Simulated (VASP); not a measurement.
# TiSi (Cmmm) in VASP: further runs

TiSi is run at these levels: r2SCAN; tasks: single point.

Everything below comes from runs of VASP 6.6.1. Logs are shortened: lines on timing, memory, paths and dates and some standing lists are left out, and cuts for length are marked.

### 1 The cell of the first run

It takes space group Cmmm (No. 65, orthorhombic). The conventional cell has a = 3.632 Å, b = 4.235 Å, c = 3.804 Å, α = 90.00°, β = 90.00°, γ = 90.00°. Within 3.9 Å of Ti (site symmetry mmm) lie 8 Si at 2.63 to 2.85 Å and 8 Ti at 2.79 to 3.80 Å. Si (site symmetry mmm) has 8 Ti at 2.63 to 2.85 Å and 8 Si at 2.79 to 3.80 Å within 3.9 Å.

### 2 Single point, r2SCAN

POSCAR

```
TiSi
1.0
    1.8161780000     -2.1176240000      0.0000000000
    1.8161780000      2.1176240000      0.0000000000
    0.0000000000      0.0000000000      3.8039340000
Ti Si
1 1
Direct
    0.5000000000      0.5000000000      0.0000000000
    0.0000000000      0.0000000000      0.5000000000
```

INCAR.step1

```
SYSTEM = TiSi
PREC = Accurate ; ENCUT = 550
ISMEAR = -1 ; SIGMA = 0.05
LREAL = .FALSE. ; LASPH = .TRUE.
NELM = 120 ; NBANDS = 15
GGA = PE ; ALGO = Normal
EDIFF = 1E-5 ; LWAVE = .TRUE.
LCHARG = .FALSE. ; GGA_COMPAT = .FALSE.
```

INCAR.step2

```
SYSTEM = TiSi
PREC = Accurate ; ENCUT = 550
EDIFF = 1E-6 ; ISMEAR = -1
SIGMA = 0.05 ; LREAL = .FALSE.
LASPH = .TRUE. ; NELM = 120
ALGO = Normal ; ISIF = 2
LWAVE = .FALSE. ; LCHARG = .FALSE.
METAGGA = R2SCAN ; LMIXTAU = .TRUE.
NBANDS = 15 ; ISTART = 1
GGA_COMPAT = .FALSE.
```

KPOINTS

```
regular mesh
0
G
  14 14 10
  0 0 0
```

Potentials or basis: VASP PAW PBE potentials, release 64 (Ti_sv, Si).

On the command line:

```bash
$ cat potpaw_PBE.64/Ti_sv/POTCAR potpaw_PBE.64/Si/POTCAR > POTCAR
$ cp INCAR.step1 INCAR
$ mpirun -np 1 vasp_std > vasp.out
$ cp INCAR.step2 INCAR
$ mpirun -np 1 vasp_std > vasp.out
```

OUTCAR:

```text
SYSTEM = TiSi
   PREC = Accurate
   ENCUT = 550
   EDIFF = 1E-6
   ISMEAR = -1
   LREAL = .FALSE.
   LASPH = .TRUE.
   NELM = 120
   ISIF = 2
   METAGGA = R2SCAN
   ISTART = 1

 ion  position               nearest neighbor table
   1  0.500  0.500  0.000-   2 2.63   2 2.63   2 2.63   2 2.63   2 2.85   2 2.85   2 2.85   2 2.85

   2  0.000  0.000  0.500-   1 2.63   1 2.63   1 2.63   1 2.63   1 2.85   1 2.85   1 2.85   1 2.85

  LATTYP: Found a base centered orthorhombic cell.
 ALAT       =     3.6323560000
 B/A-ratio  =     1.1659782246
 C/A-ratio  =     1.0472360088

  Lattice vectors:

 A1 = (   1.8161780000,  -2.1176240000,   0.0000000000)
 A2 = (   1.8161780000,   2.1176240000,   0.0000000000)
 A3 = (   0.0000000000,   0.0000000000,   3.8039340000)

Analysis of symmetry for initial positions (statically):
=====================================================================
 Subroutine PRICEL returns:
 Original cell was already a primitive cell.

 Routine SETGRP: Setting up the symmetry group for a
 base centered orthorhombic supercell.

 Subroutine GETGRP returns: Found  8 space group operations
 (whereof  8 operations were pure point group operations)
 out of a pool of  8 trial point group operations.

The static configuration has the point symmetry D_2h.

Analysis of symmetry for dynamics (positions and initial velocities):
=====================================================================
 Subroutine PRICEL returns:
 Original cell was already a primitive cell.

 Routine SETGRP: Setting up the symmetry group for a
 base centered orthorhombic supercell.

 Subroutine GETGRP returns: Found  8 space group operations
 (whereof  8 operations were pure point group operations)
 out of a pool of  8 trial point group operations.

The dynamic configuration has the point symmetry D_2h.

 Subroutine INISYM returns: Found  8 space group operations
 (whereof  8 operations are pure point group operations),
 and found     1 'primitive' translations

----------------------------------------------------------------------------------------

                                     Primitive cell

  volume of cell :      29.2597

  direct lattice vectors                    reciprocal lattice vectors
     1.816178000 -2.117624000  0.000000000     0.275303412 -0.236113682  0.000000000
     1.816178000  2.117624000  0.000000000     0.275303412  0.236113682  0.000000000
     0.000000000  0.000000000  3.803934000     0.000000000  0.000000000  0.262885739

[... 93 lines left out ...]
   PSTRESS=    0.0 pullay stress
   NELECT =      16.0000    total number of electrons
   NUPDOWN=      -1.0000    fix difference up-down
   EMIN   =  10.00;   EMAX   =-10.00  energy-range for DOS
   EFERMI =   0.00;   METHOD = LEGACY
   ISMEAR =    -1;   SIGMA  =   0.05  broadening in eV -4-tet -1-fermi 0-gaus
   EFERMI_NEDOS =   21; number of points for ismear=-14 and -15
   IALGO  =     38    algorithm
   IMIX   =      4    mixing-type and parameters
     AMIX     =   0.40;   BMIX     =  1.00
     AMIX_MAG =   1.60;   BMIX_MAG =  1.00
  volume/ion in A,a.u.               =      14.63        98.73
  Fermi-wavevector in a.u.,A,eV,Ry     =   1.338725  2.529824 24.384157  1.792185
  Thomas-Fermi vector in A             =   2.467173
   LORBIT       =      0    0 simple, 1 ext, 2 COOP (PROOUT), +10 PAW based schemes
   METAGGA = R2SCAN    functional components
   LHFCALC =     F    Hartree Fock is set to
   AEXX    =    0.0000 exact exchange contribution
   IVDW    =     0    specifies the selected vdW correction
   LEPSILON=     F    determine dielectric tensor
   LRPA    =     F    only Hartree local field effects (RPA)
 non-spin polarized calculation
  energy-cutoff  :      550.00
  volume of cell :       29.26
 maximum number of plane-waves:       874
 NGX is ok and might be reduce to    24

 number of electron      16.0000004 magnetization

 Free energy of the ion-electron system (eV)
  ---------------------------------------------------
  ext. energy  EPLUGINS =         0.00000000
  ---------------------------------------------------
  free energy    TOTEN  =       -22.78281768 eV

  energy without entropy =      -22.77467571  energy(sigma->0) =      -22.77874669

 E-fermi :  10.1840     XC(G=0): -12.5904

 val. band max:       10.1809314998   @ k =   0.3571   0.2143   0.3000
 cond. band min:      10.1941996091   @ k =   0.5000   0.3571   0.2000
 fundamental gap:      0.0132681093
 Fermi energy:        10.1840021328

 k-point     1 :       0.0000    0.0000    0.0000
  band No.  band energies     occupation
      1     -48.8802      2.00000
      2     -24.2656      2.00000
      3     -23.8126      2.00000
      4     -23.7126      2.00000
      5      -2.2637      2.00000
      6       7.6426      2.00000
      7       8.2671      2.00000
      8       8.8964      2.00000
      9      11.9812      0.00000
     10      12.7773      0.00000
     11      13.4246      0.00000
     12      15.6381      0.00000
     13      16.5285      0.00000
     14      16.9295      0.00000
[... 401 lines left out ...]
      2     -24.2051      2.00000
      3     -24.1230      2.00000
      4     -23.8484      2.00000
      5       0.0589      2.00000
      6       6.8998      2.00000
      7       7.5810      2.00000
      8       8.6863      2.00000
      9      11.6393      0.00000
     10      12.4375      0.00000
     11      12.8771      0.00000
     12      14.4368      0.00000
     13      15.1082      0.00000
     14      16.8547      0.00000
     15      20.5170      0.00000

 [... further k-points ...]

------------------------ aborting loop because EDIFF is reached ----------------------------------------

  FORCE on cell =-STRESS in cart. coord.  units (eV):
  Direction    XX          YY          ZZ          XY          YZ          ZX
  --------------------------------------------------------------------------------------
  -------------------------------------------------------------------------------------
  Total       -0.1990608     -0.3237120     -0.2564327     -0.0000000      0.0000000      0.0000000
  in kB      -10.8999917    -17.7255266    -14.0415089     -0.0000000      0.0000000      0.0000000
  external PRESSURE =     -14.2223424 kB  Pullay stress =       0.0000000 kB

 VOLUME and BASIS-vectors are now :
 -----------------------------------------------------------------------------
  energy-cutoff  :      550.00
  volume of cell :       29.26
      direct lattice vectors                 reciprocal lattice vectors
     1.816178000 -2.117624000  0.000000000     0.275303412 -0.236113682  0.000000000
     1.816178000  2.117624000  0.000000000     0.275303412  0.236113682  0.000000000
     0.000000000  0.000000000  3.803934000     0.000000000  0.000000000  0.262885739

 POSITION                                       TOTAL-FORCE (eV/Angst)
 -----------------------------------------------------------------------------------
      1.81618      0.00000      0.00000        -0.000000      0.000000      0.000000
      0.00000      0.00000      1.90197         0.000000     -0.000000      0.000000
 -----------------------------------------------------------------------------------
    total drift:                               -0.000000     -0.000000     -0.000000

  FREE ENERGIE OF THE ION-ELECTRON SYSTEM (eV)
  ---------------------------------------------------
  free  energy   TOTEN  =       -22.7828176754 eV

  energy  without entropy=      -22.7746757063  energy(sigma->0) =      -22.77874669
```

OUTCAR.step1:

```text
SYSTEM = TiSi
   PREC = Accurate
   ENCUT = 550
   ISMEAR = -1
   LREAL = .FALSE.
   LASPH = .TRUE.
[... 656 lines left out ...]
      1.81618      0.00000      0.00000         0.000000      0.000000      0.000000
      0.00000      0.00000      1.90197         0.000000     -0.000000      0.000000
 -----------------------------------------------------------------------------------
    total drift:                               -0.000000     -0.000000     -0.000000

  FREE ENERGIE OF THE ION-ELECTRON SYSTEM (eV)
  ---------------------------------------------------
  free  energy   TOTEN  =       -14.3225477465 eV

  energy  without entropy=      -14.3122988129  energy(sigma->0) =      -14.31742328
```

Run time: 6.7 min. Hardware: 1 thread of Oxide Virtual Turin-like, shared host; peak memory 0.25 GiB.

What came out:

| Property | Result |
| --- | --- |
| Free energy | -22.7828 eV |
| Pressure | -1.4 GPa |
| Band gap on the k mesh | zero (bands 8 and 9 overlap by 1.60 eV) |

Caveat: the PAW data sets were made with another functional, which shifts forces and pressure a little.

### 3 Single point, r2SCAN, collinear spin, zero start

POSCAR is that of step 2.

INCAR.step1

```
SYSTEM = TiSi
ALGO = Normal ; EDIFF = 1E-5
ENCUT = 550 ; GGA = PE
GGA_COMPAT = .FALSE. ; ISMEAR = -1
ISPIN = 2 ; LASPH = .TRUE.
LCHARG = .FALSE. ; LMAXMIX = 4
LREAL = .FALSE. ; LWAVE = .TRUE.
MAGMOM = 0 0 ; NBANDS = 19
NELM = 200 ; NUPDOWN = 0.0
PREC = Accurate ; SIGMA = 0.05
```

INCAR.step2

```
SYSTEM = TiSi
ALGO = Normal ; EDIFF = 1E-6
ENCUT = 550 ; GGA_COMPAT = .FALSE.
ISIF = 2 ; ISMEAR = -1
ISPIN = 2 ; ISTART = 1
LASPH = .TRUE. ; LCHARG = .FALSE.
LMAXMIX = 4 ; LMIXTAU = .TRUE.
LORBIT = 11 ; LREAL = .FALSE.
LWAVE = .FALSE. ; MAGMOM = 0 0
METAGGA = R2SCAN ; NBANDS = 19
NELM = 200 ; NUPDOWN = 0.0
PREC = Accurate ; SIGMA = 0.05
```

KPOINTS

```
k-points
0
G
  14 14 10
  0 0 0
```

Potentials or basis: VASP PAW PBE potentials, release 64 (Ti_sv, Si).

On the command line:

```bash
$ cat potpaw_PBE.64/Ti_sv/POTCAR potpaw_PBE.64/Si/POTCAR > POTCAR
$ cp INCAR.step1 INCAR
$ mpirun -np 1 vasp_std > vasp.out
$ cp INCAR.step2 INCAR
$ mpirun -np 1 vasp_std > vasp.out
```

Run time: 17 min. Hardware: 1 thread of Oxide Virtual Turin-like, shared host; peak memory 0.38 GiB.

Results (log left out):

| Property | Result |
| --- | --- |
| Free energy | -22.7828 eV |
| Pressure | -1.3 GPa |
| Net moment | 0.00 μB per cell |
| Valence electrons inside the program's atomic spheres | Ti 10.34; Si 1.65 |

Stress tensor (GPa, compression positive):
```
-0.97  0.00  0.00
 0.00 -1.65  0.00
 0.00  0.00 -1.29
```

Caveat: the PAW data sets were made with another functional, which shifts forces and pressure a little; the total moment is fixed, so each spin has its own Fermi level.
